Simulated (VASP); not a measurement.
# ZrAs2S2 (an interface model) in VASP: relaxation of the atoms with PBE+D4

Aim: the relaxation of the atoms of ZrAs2S2 (an interface model) with PBE+D4.

Program: VASP 6.6.1. These are calculated values, not measurements. Logs are shortened: lines on timing, memory, paths and dates and some standing lists are left out, and cuts for length are marked.

### 1 The cell of the first run

The cell holds layers of an interface, 5 atoms: a = 3.611 Å, b = 3.611 Å, c = 22.500 Å, α = 90.00°, β = 90.00°, γ = 120.00°.

### 2 Relaxation of the atoms, PBE+D4

File INCAR:

```
SYSTEM = ZrAs2S2
PREC = Accurate
ENCUT = 450
EDIFF = 1E-7
ISMEAR = 0
SIGMA = 0.04
LREAL = .FALSE.
LASPH = .TRUE.
NELM = 120
ALGO = Normal
ISIF = 2
LWAVE = .FALSE.
LCHARG = .FALSE.
LDIPOL = .TRUE.
IDIPOL = 3
DIPOL = 0.5 0.5 0.493
GGA = PE
IVDW = 13
IBRION = 2
NSW = 90
EDIFFG = -0.006
GGA_COMPAT = .FALSE.
NELMIN = 4
NELMDL = -8
```

File KPOINTS:

```
Automatic mesh
0
G
  12 12 1
  0 0 0
```

File POSCAR:

```
ZrAs2S2
1.0
    3.6114956545      0.0000000000      0.0000000000
   -1.8057478272      3.1276469511      0.0000000000
    0.0000000000      0.0000000000     22.5000000000
S Zr As
2 1 2
Selective dynamics
Direct
    0.3333330000      0.6666670000      0.3333333333  F F T
    0.6666670000      0.3333330000      0.4622222222  T T T
    0.0000000000      0.0000000000      0.3977777778  T T T
    0.3333330000      0.6666670000      0.6044444444  F F T
    0.0000000000      0.0000000000      0.6666666667  T T T
```

Potentials or basis: VASP PAW PBE potentials, release 64 (S, Zr_sv, As).

Launch:

```console
$ cat potpaw_PBE.64/S/POTCAR potpaw_PBE.64/Zr_sv/POTCAR potpaw_PBE.64/As/POTCAR > POTCAR
$ mpirun -np 1 vasp_std > vasp.out
```

OUTCAR:

```text
SYSTEM = ZrAs2S2
   PREC = Accurate
   ENCUT = 450
   EDIFF = 1E-7
   ISMEAR = 0
   LREAL = .FALSE.
   LASPH = .TRUE.
   NELM = 120
   ISIF = 2
   GGA = PE
   IVDW = 13
   IBRION = 2
   NSW = 90
   EDIFFG = -0.006
   NELMIN = 4
   NELMDL = -8

 ion  position               nearest neighbor table
   1  0.333  0.667  0.333-   3 2.54   3 2.54   3 2.54
   2  0.667  0.333  0.462-   3 2.54   3 2.54   3 2.54
   3  0.000  0.000  0.398-   2 2.54   1 2.54   2 2.54   1 2.54   2 2.54   1 2.54
   4  0.333  0.667  0.604-   5 2.51   5 2.51   5 2.51
   5  0.000  0.000  0.667-   4 2.51   4 2.51   4 2.51

  LATTYP: Found a hexagonal cell.
 ALAT       =     3.6114956545
 C/A-ratio  =     6.2301057934

  Lattice vectors:

 A1 = (   3.6114956545,   0.0000000000,   0.0000000000)
 A2 = (  -1.8057478272,   3.1276469511,   0.0000000000)
 A3 = (   0.0000000000,   0.0000000000,  22.5000000000)

Analysis of symmetry for initial positions (statically):
=====================================================================
 Subroutine PRICEL returns:
 Original cell was already a primitive cell.

 Routine SETGRP: Setting up the symmetry group for a
 hexagonal supercell.

 Subroutine GETGRP returns: Found  6 space group operations
 (whereof  6 operations were pure point group operations)
 out of a pool of 24 trial point group operations.

The static configuration has the point symmetry C_3v.

Analysis of symmetry for dynamics (positions and initial velocities):
=====================================================================
 Subroutine PRICEL returns:
 Original cell was already a primitive cell.

 Routine SETGRP: Setting up the symmetry group for a
 hexagonal supercell.

 Subroutine GETGRP returns: Found  6 space group operations
 (whereof  6 operations were pure point group operations)
 out of a pool of 24 trial point group operations.

The dynamic configuration has the point symmetry C_3v.

Analysis of constrained symmetry for selective dynamics:
=====================================================================
 Subroutine PRICEL returns:
 Original cell was already a primitive cell.

 Routine SETGRP: Setting up the symmetry group for a
 hexagonal supercell.

 Subroutine GETGRP returns: Found  6 space group operations
 (whereof  6 operations were pure point group operations)
 out of a pool of 24 trial point group operations.

The constrained configuration has the point symmetry C_3v.

 Subroutine INISYM returns: Found  6 space group operations
 (whereof  6 operations are pure point group operations),
 and found     1 'primitive' translations

----------------------------------------------------------------------------------------

                                     Primitive cell

  volume of cell :     254.1484

  direct lattice vectors                    reciprocal lattice vectors
     3.611495655  0.000000000  0.000000000     0.276893591  0.159864591  0.000000000
    -1.805747827  3.127646951  0.000000000     0.000000000  0.319729182  0.000000000
     0.000000000  0.000000000 22.500000000     0.000000000  0.000000000  0.044444444

  length of vectors
     3.611495655  3.611495627 22.500000000     0.319729179  0.319729182  0.044444444

  position of ions in fractional coordinates (direct lattice)
     0.333333000  0.666667000  0.333333333
     0.666667000  0.333333000  0.462222222
     0.000000000  0.000000000  0.397777778
     0.333333000  0.666667000  0.604444444
     0.000000000  0.000000000  0.666666667

  ion indices of the primitive-cell ions
   primitive index   ion index
                 1           1
                 2           2
                 3           3
                 4           4
                 5           5

[... 26 lines left out ...]
 Following reciprocal coordinates:
            Coordinates               Weight
  0.000000  0.000000  0.000000      1.000000
  0.083333  0.000000  0.000000      6.000000
  0.166667  0.000000  0.000000      6.000000
  0.250000  0.000000  0.000000      6.000000
  0.333333 -0.000000  0.000000      6.000000
  0.416667  0.000000  0.000000      6.000000
[... 11 lines left out ...]
  0.333333  0.250000  0.000000     12.000000
  0.333333  0.333333  0.000000      2.000000
   k-points           NKPTS =     19   k-points in BZ     NKDIM =     19   number of bands    NBANDS=     21
   number of dos      NEDOS =    301   number of ions     NIONS =      5
   total plane-waves  NPLWV = 125440
   dimension x,y,z NGX =    28 NGY =   28 NGZ =  160
   dimension x,y,z NGXF=    56 NGYF=   56 NGZF=  320
   ions per type =               2   1   2
   NGX,Y,Z   is equivalent  to a cutoff of  12.89, 12.89, 11.82 a.u.
   NGXF,Y,Z  is equivalent  to a cutoff of  25.78, 25.78, 23.64 a.u.
 SYSTEM =  ZrAs2S2
   PREC   = accura    normal or accurate (medium, high low for compatibility)
   ISTART =      0    job   : 0-new  1-cont  2-samecut
   ICHARG =      2    charge: 1-file 2-atom 10-const
   ISPIN  =      1    spin polarized calculation?
   LNONCOLLINEAR =      F non collinear calculations
   LSORBIT =      F    spin-orbit coupling
   LASPH  =      T    aspherical Exc in radial PAW
   ENCUT  =  450.0 eV  33.07 Ry    5.75 a.u.   6.25  6.25 38.92*2*pi/ulx,y,z
   NELM   =    120;   NELMIN=  4; NELMDL= -8     # of ELM steps
   EDIFF  = 0.1E-06   stopping-criterion for ELM
   LREAL  =      F    real-space projection
   EDIFFG = -.6E-02   stopping-criterion for IOM
   NSW    =     90    number of steps for IOM
   IBRION =      2    ionic relax: 0-MD 1-quasi-New 2-CG
   NFREE  =      1    steps in history (QN), initial steepest desc. (CG)
   ISIF   =      2    stress and relaxation
   ISYM   =      2    0-nonsym 1-usesym 2-fastsym
   POTIM  = 0.5000    time-step for ionic-motion
   TEBEG  =    0.0;   TEEND  =   0.0 temperature during run
   PSTRESS=    0.0 pullay stress
   NELECT =      34.0000    total number of electrons
   NUPDOWN=      -1.0000    fix difference up-down
   EMIN   =  10.00;   EMAX   =-10.00  energy-range for DOS
   EFERMI =   0.00;   METHOD = LEGACY
   ISMEAR =     0;   SIGMA  =   0.04  broadening in eV -4-tet -1-fermi 0-gaus
   EFERMI_NEDOS =   21; number of points for ismear=-14 and -15
   IALGO  =     38    algorithm
   IMIX   =      4    mixing-type and parameters
     AMIX     =   0.40;   BMIX     =  1.00
     AMIX_MAG =   1.60;   BMIX_MAG =  1.00
  volume/ion in A,a.u.               =      50.83       343.02
  Fermi-wavevector in a.u.,A,eV,Ry     =   0.837283  1.582235  9.538256  0.701042
  Thomas-Fermi vector in A             =   1.951147
   LORBIT       =      0    0 simple, 1 ext, 2 COOP (PROOUT), +10 PAW based schemes
   GGA     = PE    functional components
   LHFCALC =     F    Hartree Fock is set to
   AEXX    =    0.0000 exact exchange contribution
   IVDW    =    13    specifies the selected vdW correction
   LEPSILON=     F    determine dielectric tensor
   LRPA    =     F    only Hartree local field effects (RPA)
 conjugate gradient relaxation of ions
 non-spin polarized calculation
 Gauss-broadening in eV      SIGMA  =   0.04
  energy-cutoff  :      450.00
  volume of cell :      254.15
 maximum number of plane-waves:      5549
 NGX is ok and might be reduce to    28
   NGX = 13   NGY = 13   NGZ = 77

--------------------------------------- Ionic step        1  -------------------------------------------

 number of electron      34.0000002 magnetization

 Free energy of the ion-electron system (eV)
  ---------------------------------------------------
  ext. energy  EPLUGINS =         0.00000000
  ---------------------------------------------------
  free energy    TOTEN  =       -30.72651440 eV

  energy without entropy =      -30.72651430  energy(sigma->0) =      -30.72651435

------------------------ aborting loop because EDIFF is reached ----------------------------------------

  DFT-D4 for vdW energy calculation

  Edisp (eV):   -1.31951
[... 114 lines left out ...]
  FREE ENERGIE OF THE ION-ELECTRON SYSTEM (eV)
  ---------------------------------------------------
  free  energy   TOTEN  =       -32.0571561171 eV

  energy  without entropy=      -32.0571561030  energy(sigma->0) =      -32.05715611

 dipolmoment           0.000000      0.000000      0.000365 electrons x Angstroem

[... ionic steps 4 to 15 ...]

--------------------------------------- Ionic step       16  -------------------------------------------

 number of electron      34.0000000 magnetization

------------------------ aborting loop because EDIFF is reached ----------------------------------------

 vacuum level on the upper side and lower side of the slab       (xc-potential included)        -0.191        -0.000

  DFT-D4 for vdW energy calculation

  Edisp (eV):   -1.37171

  FORCE on cell =-STRESS in cart. coord.  units (eV):
  Direction    XX          YY          ZZ          XY          YZ          ZX
  --------------------------------------------------------------------------------------
  -------------------------------------------------------------------------------------
  Total       0.18692     0.18692    -0.11651     0.00000     0.00000     0.00000
  in kB       1.17835     1.17835    -0.73448     0.00000     0.00000     0.00000
  external pressure =        0.54 kB  Pullay stress =        0.00 kB
[... 69 lines left out ...]
--------------------------------------- Ionic step       18  -------------------------------------------

 number of electron      34.0000000 magnetization

 dipolmoment           0.000000      0.000000     -0.011552 electrons x Angstroem

 Free energy of the ion-electron system (eV)
  ---------------------------------------------------
  ext. energy  EPLUGINS =         0.00000000
  ---------------------------------------------------
  free energy    TOTEN  =       -30.70698950 eV

  energy without entropy =      -30.70695430  energy(sigma->0) =      -30.70697190

 E-fermi :  -0.7924     XC(G=0):  -4.7806

 val. band max:       -0.8731618897   @ k =   0.0833   0.0000   0.0000
 cond. band min:      -0.7193515950   @ k =   0.5000   0.0000   0.0000
 fundamental gap:      0.1538102947
 Fermi energy:        -0.7924455379

 k-point     1 :       0.0000    0.0000    0.0000
  band No.  band energies     occupation
      1     -50.4780      2.00000
      2     -28.5581      2.00000
      3     -28.3878      2.00000
      4     -28.3878      2.00000
      5     -14.4526      2.00000
      6     -14.1930      2.00000
[... 445 lines left out ...]
     20       1.4704      0.00000
     21       1.7390      0.00000

------------------------ aborting loop because EDIFF is reached ----------------------------------------

 vacuum level on the upper side and lower side of the slab       (xc-potential included)        -0.140         0.078

  DFT-D4 for vdW energy calculation

  Edisp (eV):   -1.37208

  FORCE on cell =-STRESS in cart. coord.  units (eV):
  Direction    XX          YY          ZZ          XY          YZ          ZX
  --------------------------------------------------------------------------------------
  -------------------------------------------------------------------------------------
  Total       0.21740     0.21740    -0.05913     0.00000    -0.00000    -0.00000
  in kB       1.37052     1.37052    -0.37278     0.00000    -0.00000    -0.00000
  external pressure =        0.79 kB  Pullay stress =        0.00 kB
[... 20 lines left out ...]
  FREE ENERGIE OF THE ION-ELECTRON SYSTEM (eV)
  ---------------------------------------------------
  free  energy   TOTEN  =       -32.0790677575 eV

  energy  without entropy=      -32.0790325618  energy(sigma->0) =      -32.07905016

 reached required accuracy - stopping structural energy minimisation

 vacuum level on the upper side and lower side of the slab         4.429         4.658
```

It took 33 min on 1 thread of Intel Xeon 8259CL, shared host; peak memory 0.39 GiB.

Results:

```
Free energy                : -32.0791 eV
Energy gained by relaxing  : 6.6 meV/atom
Ionic steps                : 18
Band gap on the k mesh     : 0.15 eV (least direct gap 0.89 eV)
Dispersion energy per atom : -0.274 eV
```

The path:
```tsv
step	energy change (eV)	largest force on free atoms (eV/Å)	pressure (GPa)
1	0.0000	0.4090	0.35
2	-0.0094	0.1788	0.14
3	-0.0111	0.1408	0.02
4	-0.0111	0.1452	0.01
5	-0.0121	0.0707	-0.10
6	-0.0121	0.0735	-0.10
7	-0.0127	0.0720	-0.10
8	-0.0143	0.0677	-0.10
9	-0.0174	0.0589	-0.09
10	-0.0231	0.0606	-0.06
11	-0.0310	0.0669	0.00
12	-0.0250	0.1943	0.18
13	-0.0327	0.0705	0.04
14	-0.0165	0.6873	0.21
15	-0.0330	0.0197	0.05
16	-0.0330	0.0191	0.05
17	-0.0327	0.0741	0.16
18	-0.0330	0.0055	0.08
```

Final structure:
```cif
data_structure
_symmetry_space_group_name_H-M 'P 1'
_symmetry_Int_Tables_number 1
_cell_length_a 3.6115
_cell_length_b 3.6115
_cell_length_c 22.5000
_cell_angle_alpha 90.000
_cell_angle_beta 90.000
_cell_angle_gamma 120.000
_cell_volume 254.15
loop_
_atom_site_label
_atom_site_type_symbol
_atom_site_fract_x
_atom_site_fract_y
_atom_site_fract_z
_atom_site_occupancy
S1 S 0.33333 0.66667 0.33833 1
S2 S 0.66667 0.33333 0.46982 1
Zr1 Zr 0.00000 0.00000 0.40377 1
As1 As 0.33333 0.66667 0.59544 1
As2 As 0.00000 0.00000 0.65708 1
```
